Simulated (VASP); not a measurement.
## Mg: single point with PBEsol+D4

Mg:

```
Mg
1.0
     3.17974    0.00000    0.00000
    -1.58987    2.75374    0.00000
     0.00000    0.00000    5.09366
Mg
2
Direct
  0.33333 0.66667 0.25000
  0.66667 0.33333 0.75000
```

```yaml
Program: VASP 6.6.1
Task: single point
Functional: PBEsol
Dispersion: D4
Potentials_or_basis: VASP PAW PBE potentials, release 64 (Mg)
Cutoff: 600 eV
k_mesh: 15 × 15 × 8
Occupations: gaussian, width 0.1 eV
Spin: no spin polarisation
Dipole_correction: no
Further_INCAR_settings: ALGO = Normal; EDIFF = 1e-06; NBANDS = 9
```

* Pressure: 0.0 GPa
* Band gap on the k mesh: zero (bands 2 and 3 overlap by 2.01 eV)
* Dispersion energy per atom: -0.045 eV

Levels at points of the mesh, in eV from the Fermi level:
| k point | band 1 | band 2 | band 3 | band 4 | band 5 | band 6 |
| --- | --- | --- | --- | --- | --- | --- |
| (0.00, 0.00, 0.00) | -7.05 | -1.66 | -1.11 | 10.95 | 10.95 | 11.10 |
| (0.00, 0.00, 0.50) | -5.61 | -5.61 | 5.33 | 5.33 | 11.72 | 11.72 |

Wall time 49 s on 1 thread of Intel Xeon 8481C, on a shared host, peak memory 0.21 GiB.

Caveat: the PAW data sets were made with another functional, which shifts forces and pressure a little.
